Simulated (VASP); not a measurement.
Input of a VASP 6.6.1 run:

File INCAR:

```
PREC     = Accurate       # precision mode
ENCUT    = 400            # plane-wave cutoff, eV
EDIFF    = 1E-6           # SCF threshold, eV
ISMEAR   = 0              # smearing method
SIGMA    = 0.1            # smearing width, eV
LREAL    = F              # projectors in reciprocal space
LASPH    = T              # aspherical terms in the spheres
NELM     = 120            # most SCF steps
ALGO     = Normal         # electronic algorithm
ISIF     = 2              # what is computed and relaxed
LWAVE    = F              # write WAVECAR
LCHARG   = T              # write CHGCAR
LDIPOL   = T            
IDIPOL   = 3            
DIPOL    = 0.5 0.5 0.500
LELF     = T              # ELF
LVHAR    = T            
LVACPOTAV= T            
NBANDS   = 19             # bands
GGA_COMPAT= F            
NELMDL   = -8
```

The input KPOINTS:

```
regular mesh
0
Gamma
  15 15 1
```

The input POSCAR:

```
TiTe2
1.0
    3.6259347081      0.0000000000      0.0000000000
   -1.8129673540      3.1401515697      0.0000000000
    0.0000000000      0.0000000000     32.9236842428
Te Ti
2 1
Direct
    0.3333333333      0.6666666667      0.4472292027
    0.6666666667      0.3333333333      0.5527707973
    0.0000000000      0.0000000000      0.5000000000
```

Potentials or basis: VASP PAW LDA potentials, release 64 (Te, Ti_sv).

The run is started by

```console
$ cat potpaw_LDA.64/Te/POTCAR potpaw_LDA.64/Ti_sv/POTCAR > POTCAR
$ mpirun -np 1 vasp_std > vasp.out
```

Problem. Predict the work function of the lower face.

Solution. 4.99 eV.

Problem. Predict the band gap on the k mesh.

Solution. Zero (bands 12 and 13 overlap by 0.72 eV).

Problem. Estimate the work function of the upper face.

Solution. 4.99 eV.

Forces on the atoms (eV/Å):
```
Te   0.000  0.000 -0.038
Te   0.000  0.000  0.038
Ti   0.000  0.000  0.000
```

Caveat: spin-orbit coupling is left out, which moves the levels of the heavy elements.

Time and hardware: the LDA single point behind this (3 atoms in its input) took 3 min of wall time on one MPI rank of Intel Xeon (Emerald Rapids). The host was shared with other jobs.
